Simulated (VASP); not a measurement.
# LiAl4O in VASP: notebook

LiAl4O is run at these levels: PBE; tasks: single point.

All numbers are computed with VASP 6.6.1; they aren't measurements. Logs are shortened: lines on timing, memory, paths and dates and some standing lists are left out, and cuts for length are marked.

## Step 1: The cell of the first run

The cell holds a slab with vacuum, 6 atoms: a = 2.649 Å, b = 2.649 Å, c = 18.167 Å, α = 90.00°, β = 90.00°, γ = 120.00°.

The cell was generated, and may not be a known phase.

## Step 2: Single point, PBE, collinear spin, ferromagnetic start

INCAR reads:

```
PREC = Accurate
ENCUT = 750
EDIFF = 1E-6
ISMEAR = 0
SIGMA = 0.1
LREAL = F
LASPH = T
NELM = 200
ALGO = Normal
ISIF = 2
LWAVE = F
LCHARG = F
ISPIN = 2
MAGMOM = 0 0 0 0 0 1
LORBIT = 11
GGA = PE
NBANDS = 24
GGA_COMPAT = F
```

KPOINTS reads:

```
Automatic mesh
0
Gamma
  6 6 1
```

POSCAR reads:

```
LiAl4O
1.0
    2.6488649800      0.0000000000      0.0000000000
   -1.3244324900      2.2939843600      0.0000000000
    0.0000000000      0.0000000000     18.1674323100
Li Al O
1 4 1
Direct
    0.0000000000      0.0000000000      0.4512646800
    0.6666666700      0.3333333300      0.5238521700
    0.0000000000      0.0000000000      0.0776229500
    0.0000000000      0.0000000000      0.2236593100
    0.6666666700      0.3333333300      0.3785826000
    0.6666666700      0.3333333300      0.1506222900
```

Potentials or basis: VASP PAW PBE potentials, release 64 (Li_sv, Al, O).

Run with:

```
cat potpaw_PBE.64/Li_sv/POTCAR potpaw_PBE.64/Al/POTCAR potpaw_PBE.64/O/POTCAR > POTCAR
mpirun -np 1 vasp_std > vasp.out
```

OUTCAR:

```text
PREC = Accurate
   ENCUT = 750
   EDIFF = 1E-6
   ISMEAR = 0
   LREAL = F
   LASPH = T
   NELM = 200
   ISIF = 2
   ISPIN = 2
   LORBIT = 11
   GGA = PE

 ion  position               nearest neighbor table
   1  0.000  0.000  0.451-   2 2.02   2 2.02   2 2.02   5 2.02   5 2.02   5 2.02
   2  0.667  0.333  0.524-   1 2.02   1 2.02   1 2.02   5 2.64
   3  0.000  0.000  0.078-   6 2.02   6 2.02   6 2.02   4 2.65
   4  0.000  0.000  0.224-   6 2.02   6 2.02   6 2.02   3 2.65   5 3.20   5 3.20   5 3.20
   5  0.667  0.333  0.379-   1 2.02   1 2.02   1 2.02   2 2.64   4 3.20   4 3.20   4 3.20
   6  0.667  0.333  0.151-   3 2.02   3 2.02   3 2.02   4 2.02   4 2.02   4 2.02

  LATTYP: Found a hexagonal cell.
 ALAT       =     2.6488649800
 C/A-ratio  =     6.8585724252

  Lattice vectors:

 A1 = (   2.6488649800,   0.0000000000,   0.0000000000)
 A2 = (  -1.3244324900,   2.2939843600,   0.0000000000)
 A3 = (   0.0000000000,   0.0000000000,  18.1674323100)

Analysis of symmetry for initial positions (statically):
=====================================================================
 Subroutine PRICEL returns:
 Original cell was already a primitive cell.

 Routine SETGRP: Setting up the symmetry group for a
 hexagonal supercell.

 Subroutine GETGRP returns: Found  6 space group operations
 (whereof  6 operations were pure point group operations)
 out of a pool of 24 trial point group operations.

The static configuration has the point symmetry C_3v.

Analysis of symmetry for dynamics (positions and initial velocities):
=====================================================================
 Subroutine PRICEL returns:
 Original cell was already a primitive cell.

 Routine SETGRP: Setting up the symmetry group for a
 hexagonal supercell.

 Subroutine GETGRP returns: Found  6 space group operations
 (whereof  6 operations were pure point group operations)
 out of a pool of 24 trial point group operations.

The dynamic configuration has the point symmetry C_3v.

Analysis of structural, dynamic, and magnetic symmetry:
=====================================================================
 Subroutine PRICEL returns:
 Original cell was already a primitive cell.

 Routine SETGRP: Setting up the symmetry group for a
 hexagonal supercell.

 Subroutine GETGRP returns: Found  6 space group operations
 (whereof  6 operations were pure point group operations)
 out of a pool of 24 trial point group operations.

The overall configuration has the point symmetry C_3v.

 Subroutine INISYM returns: Found  6 space group operations
 (whereof  6 operations are pure point group operations),
 and found     1 'primitive' translations

----------------------------------------------------------------------------------------

                                     Primitive cell

  volume of cell :     110.3936

  direct lattice vectors                    reciprocal lattice vectors
     2.648864980  0.000000000  0.000000000     0.377520186  0.217961381  0.000000000
    -1.324432490  2.293984360  0.000000000     0.000000000  0.435922763  0.000000000
     0.000000000  0.000000000 18.167432310     0.000000000  0.000000000  0.055043552

  length of vectors
     2.648864980  2.648864977 18.167432310     0.435922762  0.435922763  0.055043552

  position of ions in fractional coordinates (direct lattice)
     0.000000000  0.000000000  0.451264680
     0.666666670  0.333333330  0.523852170
     0.000000000  0.000000000  0.077622950
     0.000000000  0.000000000  0.223659310
     0.666666670  0.333333330  0.378582600
     0.666666670  0.333333330  0.150622290

  ion indices of the primitive-cell ions
   primitive index   ion index
                 1           1
                 2           2
                 3           3
                 4           4
                 5           5
                 6           6

----------------------------------------------------------------------------------------

 KPOINTS: Automatic mesh

Automatic generation of k-mesh.
 Grid dimensions read from file:
 generate k-points for:    6    6    1

 Generating k-lattice:

  Cartesian coordinates                     Fractional coordinates (reciprocal lattice)
     0.062920031  0.036326897  0.000000000     0.166666667  0.000000000  0.000000000
     0.000000000  0.072653794  0.000000000     0.000000000  0.166666667  0.000000000
     0.000000000  0.000000000  0.055043552     0.000000000  0.000000000  1.000000000

  Length of vectors
     0.072653794  0.072653794  0.055043552

  Shift w.r.t. Gamma in fractional coordinates (k-lattice)
     0.000000000  0.000000000  0.000000000

 Subroutine IBZKPT returns following result:
 ===========================================

 Found      7 irreducible k-points:

 Following reciprocal coordinates:
            Coordinates               Weight
  0.000000  0.000000  0.000000      1.000000
  0.166667  0.000000  0.000000      6.000000
  0.333333 -0.000000  0.000000      6.000000
  0.500000 -0.000000  0.000000      3.000000
  0.166667  0.166667  0.000000      6.000000
  0.333333  0.166667  0.000000     12.000000
  0.333333  0.333333  0.000000      2.000000
   k-points           NKPTS =      7   k-points in BZ     NKDIM =      7   number of bands    NBANDS=     24
   number of dos      NEDOS =    301   number of ions     NIONS =      6
   total plane-waves  NPLWV =  93312
   dimension x,y,z NGX =    24 NGY =   24 NGZ =  162
   dimension x,y,z NGXF=    48 NGYF=   48 NGZF=  324
   ions per type =               1   4   1
   NGX,Y,Z   is equivalent  to a cutoff of  15.06, 15.06, 14.82 a.u.
   NGXF,Y,Z  is equivalent  to a cutoff of  30.13, 30.13, 29.65 a.u.
 SYSTEM =  unknown system
   PREC   = accura    normal or accurate (medium, high low for compatibility)
   ISTART =      0    job   : 0-new  1-cont  2-samecut
   ICHARG =      2    charge: 1-file 2-atom 10-const
   ISPIN  =      2    spin polarized calculation?
   LNONCOLLINEAR =      F non collinear calculations
   LSORBIT =      F    spin-orbit coupling
   LASPH  =      T    aspherical Exc in radial PAW
   ENCUT  =  750.0 eV  55.12 Ry    7.42 a.u.   5.91  5.91 40.57*2*pi/ulx,y,z
   NELM   =    200;   NELMIN=  2; NELMDL= -5     # of ELM steps
   EDIFF  = 0.1E-05   stopping-criterion for ELM
   LREAL  =      F    real-space projection
   EDIFFG = 0.1E-04   stopping-criterion for IOM
   NSW    =      0    number of steps for IOM
   IBRION =     -1    ionic relax: 0-MD 1-quasi-New 2-CG
   NFREE  =      0    steps in history (QN), initial steepest desc. (CG)
   ISIF   =      2    stress and relaxation
   ISYM   =      2    0-nonsym 1-usesym 2-fastsym
   POTIM  = 0.5000    time-step for ionic-motion
   TEBEG  =    0.0;   TEEND  =   0.0 temperature during run
   PSTRESS=    0.0 pullay stress
   NELECT =      21.0000    total number of electrons
   NUPDOWN=      -1.0000    fix difference up-down
   EMIN   =  10.00;   EMAX   =-10.00  energy-range for DOS
   EFERMI =   0.00;   METHOD = LEGACY
   ISMEAR =     0;   SIGMA  =   0.10  broadening in eV -4-tet -1-fermi 0-gaus
   EFERMI_NEDOS =   21; number of points for ismear=-14 and -15
   IALGO  =     38    algorithm
   IMIX   =      4    mixing-type and parameters
     AMIX     =   0.40;   BMIX     =  1.00
     AMIX_MAG =   1.60;   BMIX_MAG =  1.00
  volume/ion in A,a.u.               =      18.40       124.16
  Fermi-wavevector in a.u.,A,eV,Ry     =   0.941528  1.779230 12.061229  0.886475
  Thomas-Fermi vector in A             =   2.069048
   LORBIT       =     11    0 simple, 1 ext, 2 COOP (PROOUT), +10 PAW based schemes
   GGA     = PE    functional components
   LHFCALC =     F    Hartree Fock is set to
   AEXX    =    0.0000 exact exchange contribution
   IVDW    =     0    specifies the selected vdW correction
   LEPSILON=     F    determine dielectric tensor
   LRPA    =     F    only Hartree local field effects (RPA)
 spin polarized calculation
 Gauss-broadening in eV      SIGMA  =   0.10
  energy-cutoff  :      750.00
  volume of cell :      110.39
 maximum number of plane-waves:      5172
 NGX is ok and might be reduce to    24

 number of electron      20.9999998 magnetization       0.1392905

 Free energy of the ion-electron system (eV)
  ---------------------------------------------------
  ext. energy  EPLUGINS =         0.00000000
  ---------------------------------------------------
  free energy    TOTEN  =       -19.53295455 eV

  energy without entropy =      -19.51222490  energy(sigma->0) =      -19.52258973

 E-fermi :   4.6715     XC(G=0):  -7.4187

 val. band max:        4.6653481381   @ k =   0.3333   0.1667   0.0000
 cond. band min:       4.9918108236   @ k =   0.3333   0.1667   0.0000
 fundamental gap:      0.3264626855
 Fermi energy:         4.6714992822

 spin component 1

 k-point     1 :       0.0000    0.0000    0.0000
  band No.  band energies     occupation
      1     -42.4344      1.00000
      2     -19.5479      1.00000
      3      -7.6236      1.00000
      4      -5.9579      1.00000
      5      -4.9499      1.00000
      6      -2.7021      1.00000
[... 14 lines left out ...]
     21      16.6747      0.00000
     22      16.6747      0.00000

 k-point     2 :       0.1667    0.0000    0.0000
  band No.  band energies     occupation
      1     -42.4137      1.00000
      2     -19.1674      1.00000
      3      -7.0511      1.00000
      4      -5.3386      1.00000
      5      -4.2309      1.00000
      6      -3.3004      1.00000
[... 14 lines left out ...]
     21      13.7312      0.00000
     22      14.3170      0.00000
[... 83 lines left out ...]
      6      -1.8695      1.00000
[... 14 lines left out ...]
     21      11.5621      0.00000
     22      12.5913      0.00000

 k-point     7 :       0.3333    0.3333    0.0000
  band No.  band energies     occupation
      1     -42.3413      1.00000
      2     -17.4627      1.00000
      3      -5.8463      1.00000
      4      -5.3840      1.00000
      5      -4.2897      1.00000
      6       0.5188      1.00000
[... 14 lines left out ...]
     21      12.1118      0.00000
     22      12.6576      0.00000
 Fermi energy:         4.6714992822

 spin component 2

 k-point     1 :       0.0000    0.0000    0.0000
  band No.  band energies     occupation
      1     -42.4309      1.00000
      2     -19.5439      1.00000
      3      -7.6044      1.00000
      4      -5.9094      1.00000
      5      -4.8941      1.00000
      6      -2.6624      1.00000
[... 14 lines left out ...]
     21      16.6837      0.00000
     22      16.6837      0.00000

 k-point     2 :       0.1667    0.0000    0.0000
  band No.  band energies     occupation
      1     -42.4103      1.00000
      2     -19.1634      1.00000
      3      -7.0335      1.00000
      4      -5.2906      1.00000
      5      -4.1766      1.00000
      6      -3.2875      1.00000
[... 14 lines left out ...]
     21      13.7665      0.00000
     22      14.3356      0.00000
[... 83 lines left out ...]
      6      -1.8270      1.00000
[... 14 lines left out ...]
     21      11.5821      0.00000
     22      12.6232      0.00000

 k-point     7 :       0.3333    0.3333    0.0000
  band No.  band energies     occupation
      1     -42.3380      1.00000
      2     -17.4584      1.00000
      3      -5.8430      1.00000
      4      -5.3794      1.00000
      5      -4.2819      1.00000
      6       0.5633      1.00000
[... 14 lines left out ...]
     21      12.1311      0.00000
     22      12.6628      0.00000
 [bands above 22 left out]

------------------------ aborting loop because EDIFF is reached ----------------------------------------

  FORCE on cell =-STRESS in cart. coord.  units (eV):
  Direction    XX          YY          ZZ          XY          YZ          ZX
  --------------------------------------------------------------------------------------
  -------------------------------------------------------------------------------------
  Total       15.0610263     15.0610263     20.9688545     -0.0000000      0.0000000      0.0000000
  in kB      218.5854880    218.5854872    304.3276859     -0.0000000      0.0000000      0.0000000
  external PRESSURE =     247.1662204 kB  Pullay stress =       0.0000000 kB

 VOLUME and BASIS-vectors are now :
 -----------------------------------------------------------------------------
  energy-cutoff  :      750.00
  volume of cell :      110.39
      direct lattice vectors                 reciprocal lattice vectors
     2.648864980  0.000000000  0.000000000     0.377520186  0.217961381  0.000000000
    -1.324432490  2.293984360  0.000000000     0.000000000  0.435922763  0.000000000
     0.000000000  0.000000000 18.167432310     0.000000000  0.000000000  0.055043552

 POSITION                                       TOTAL-FORCE (eV/Angst)
 -----------------------------------------------------------------------------------
      0.00000      0.00000      8.19832        -0.000000     -0.000000     -0.349309
      1.32443      0.76466      9.51705        -0.000000     -0.000000      5.842933
      0.00000      0.00000      1.41021        -0.000000     -0.000000     -2.739848
      0.00000      0.00000      4.06332        -0.000000     -0.000000      3.174547
      1.32443      0.76466      6.87787        -0.000000     -0.000000     -5.920095
      1.32443      0.76466      2.73642         0.000000      0.000000     -0.008228
 -----------------------------------------------------------------------------------
    total drift:                               -0.000015      0.000009     -0.000285

  FREE ENERGIE OF THE ION-ELECTRON SYSTEM (eV)
  ---------------------------------------------------
  free  energy   TOTEN  =       -19.5329545541 eV

  energy  without entropy=      -19.5122248963  energy(sigma->0) =      -19.52258973

 total charge

# of ion       s       p       d       tot
------------------------------------------
    1        2.118   0.415   0.000   2.532
    2        0.489   0.463   0.000   0.952
    3        0.417   0.372   0.000   0.789
    4        0.412   0.376   0.000   0.789
    5        0.471   0.461   0.000   0.932
    6        1.578   3.570   0.000   5.149
--------------------------------------------------
tot          5.484   5.658   0.000  11.142

 magnetization (x)

# of ion       s       p       d       tot
------------------------------------------
    1        0.000   0.005   0.000   0.005
    2        0.006   0.005   0.000   0.011
    3        0.001   0.001   0.000   0.002
    4        0.004   0.005   0.000   0.009
    5        0.004   0.009   0.000   0.013
    6        0.000   0.002   0.000   0.002
--------------------------------------------------
tot          0.015   0.028   0.000   0.043
```

It took 2.2 min on 1 thread of Oxide Virtual Turin-like, shared host; peak memory 0.34 GiB.

Results:

```yaml
Free_energy: -19.5330 eV
Largest_force: 5.920 eV/Å
Net_moment: 0.14 μB per cell
Valence_electrons_inside_the_program's_atomic_spheres: Li 2.53; Al 0.95, 0.79, 0.93 (each value once); O 5.15
```

Forces in eV/Å, atoms in the order of the input:
```
Li   0.000  0.000 -0.349
Al   0.000  0.000  5.843
Al   0.000  0.000 -2.740
Al   0.000  0.000  3.175
Al   0.000  0.000 -5.920
O    0.000  0.000 -0.008
```

Levels at points of the mesh, in eV from the Fermi level:
Spin up:
```csv
k point,band 9,band 10,band 11,band 12,band 13,band 14
"(0.00, 0.00, 0.00)",-5.02,-2.88,-0.26,1.70,3.31,3.45
"(0.50, 0.00, 0.00)",-2.59,-2.12,-1.19,-0.07,0.37,2.24
```
Spin down:
| k point | band 8 | band 9 | band 10 | band 11 | band 12 | band 13 | band 14 | band 15 |
| --- | --- | --- | --- | --- | --- | --- | --- | --- |
| (0.00, 0.00, 0.00) | -5.84 | -4.99 | -2.85 | -0.22 | 1.71 | 3.31 | 3.46 | 5.48 |
| (0.50, 0.00, 0.00) | -3.67 | -2.53 | -2.10 | -1.15 | -0.02 | 0.41 | 2.29 | 3.55 |

Caveat: the k points lie up to 0.46 Å⁻¹ apart; there is no dipole correction, which matters where the two faces differ.

## Step 3: Single point, PBE, collinear spin, ferromagnetic start

This run uses another cell than the first one, of 15.95 Å³/atom.

INCAR reads:

```
SYSTEM = LiAl4O
ALGO = Normal ; EDIFF = 1E-6
ENCUT = 750 ; GGA = PE
GGA_COMPAT = .False. ; ISIF = 2
ISMEAR = 0 ; ISPIN = 2
LASPH = .True. ; LCHARG = .False.
LORBIT = 11 ; LREAL = .False.
LWAVE = .False. ; MAGMOM = 0 0 0 0 0 1
NBANDS = 24 ; NELM = 200
PREC = Accurate ; SIGMA = 0.1
```

KPOINTS reads:

```
k-points
0
Gamma
  6 6 2
  0 0 0
```

POSCAR reads:

```
LiAl4O
1.0
    2.8678672701      0.0000000000      0.0000000000
   -1.4339336351      2.4836459106      0.0000000000
    0.0000000000      0.0000000000     13.4375255874
Li Al O
1 4 1
Direct
    0.0000000000      0.0000000000      0.5302152417
    0.6666666667      0.3333333333      0.7053798544
    0.0000000000      0.0000000000      0.8822786035
    0.0000000000      0.0000000000      0.1902638389
    0.6666666667      0.3333333333      0.3648437486
    0.6666666667      0.3333333333      0.1326227130
```

Potentials or basis: VASP PAW PBE potentials, release 64 (Li_sv, Al, O).

Run with:

```
cat potpaw_PBE.64/Li_sv/POTCAR potpaw_PBE.64/Al/POTCAR potpaw_PBE.64/O/POTCAR > POTCAR
mpirun -np 1 vasp_std > vasp.out
```

Run time: 2.7 min. Hardware: 1 thread of Oxide Virtual Turin-like, shared host; peak memory 0.36 GiB.

It converged, with:

* Free energy: -26.0212 eV
* Pressure: 0.2 GPa
* Largest force: 0.046 eV/Å
* Net moment: 0.00 μB per cell
* Valence electrons inside the program's atomic spheres: Li 2.10; Al 0.77, 0.75, 0.76, 0.78; O 5.14

Forces in eV/Å, atoms in the order of the input:
```
Li   0.000  0.000  0.007
Al   0.000  0.000 -0.016
Al   0.000  0.000 -0.026
Al   0.000  0.000  0.029
Al   0.000  0.000 -0.040
O    0.000  0.000  0.046
```

Stress tensor (GPa, compression positive):
```
0.19 0.00 0.00
0.00 0.19 0.00
0.00 0.00 0.09
```

Levels at points of the mesh, in eV from the Fermi level:
Spin up:
```
           k point  band 7  band 8  band 9  band 10  band 11  band 12  band 13  band 14
(0.00, 0.00, 0.00)   -4.53   -4.53   -3.32    -3.29     1.14     1.76     5.50     6.41
(0.50, 0.00, 0.00)   -4.29   -3.37   -2.62    -1.77    -1.41     0.45     1.04     1.99
(0.00, 0.00, 0.50)   -4.53   -4.53   -3.94    -2.56     0.35     2.84     4.43     7.45
(0.50, 0.00, 0.50)   -4.29   -3.36   -2.69    -1.69    -1.37     0.29     1.04     2.21
```
Spin down:
```tsv
k point	band 8	band 9	band 10	band 11	band 12	band 13
(0.00, 0.00, 0.00)	-4.53	-3.32	-3.29	1.14	1.76	5.50
(0.50, 0.00, 0.00)	-3.37	-2.62	-1.77	-1.41	0.45	1.04
(0.00, 0.00, 0.50)	-4.53	-3.94	-2.56	0.35	2.84	4.43
(0.50, 0.00, 0.50)	-3.36	-2.69	-1.69	-1.37	0.29	1.04
```

Caveat: the k points lie up to 0.42 Å⁻¹ apart.
